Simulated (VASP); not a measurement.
# LaSc3F2: single point with PBE

The system is LaSc3F2.

```
CELL_PARAMETERS angstrom
4.46092 0.00000 0.00000
0.00000 4.46092 0.00000
0.00000 0.00000 7.00934
ATOMIC_POSITIONS crystal
La 0.00000 0.00000 0.40293
Sc 0.50000 0.50000 0.53081
Sc 0.50000 0.00000 0.86911
Sc 0.00000 0.50000 0.86911
F 0.00000 0.00000 0.07045
F 0.00000 0.00000 0.75808
```

The cell was generated, and may not be a known phase.

- Program: VASP 6.6.1
- Task: single point
- Functional: PBE
- Potentials or basis: VASP PAW PBE potentials, release 64 (La, Sc_sv, F)
- Cutoff: 600 eV
- k mesh: 3 × 3 × 3
- Occupations: gaussian, width 0.2 eV
- Spin: no spin polarisation
- Dipole correction: no
- Further INCAR settings: ALGO = Normal; EDIFF = 1e-06; NBANDS = 38

```
Pressure               : -0.3 GPa
Largest force          : 0.061 eV/Å
Band gap on the k mesh : 0.13 eV (least direct gap 0.14 eV)
```

Forces on the atoms (eV/Å):
```
La   0.000  0.000  0.061
Sc   0.000  0.000  0.049
Sc   0.000  0.000 -0.012
Sc   0.000  0.000 -0.012
F    0.000  0.000 -0.032
F    0.000  0.000 -0.055
```

Stress tensor (GPa, compression positive):
```
-0.41  0.00  0.00
 0.00 -0.41  0.00
 0.00  0.00 -0.12
```

Levels at points of the mesh, in eV from the valence-band top:
```tsv
k point	band 25	band 26	band 27	band 28	band 29	band 30	band 31	band 32	band 33	band 34
(0.00, 0.00, 0.00)	-3.62	-1.69	-1.52	-0.59	-0.01	0.35	0.49	0.49	1.38	1.66
```

Run time: 60 s on 1 thread of Intel Xeon 8481C, with other jobs on the host, peak memory 0.28 GiB.

Caveat: the k points lie up to 0.47 Å⁻¹ apart; spin-orbit coupling is left out, which moves the levels of the heavy elements. A k mesh can miss the band edges.
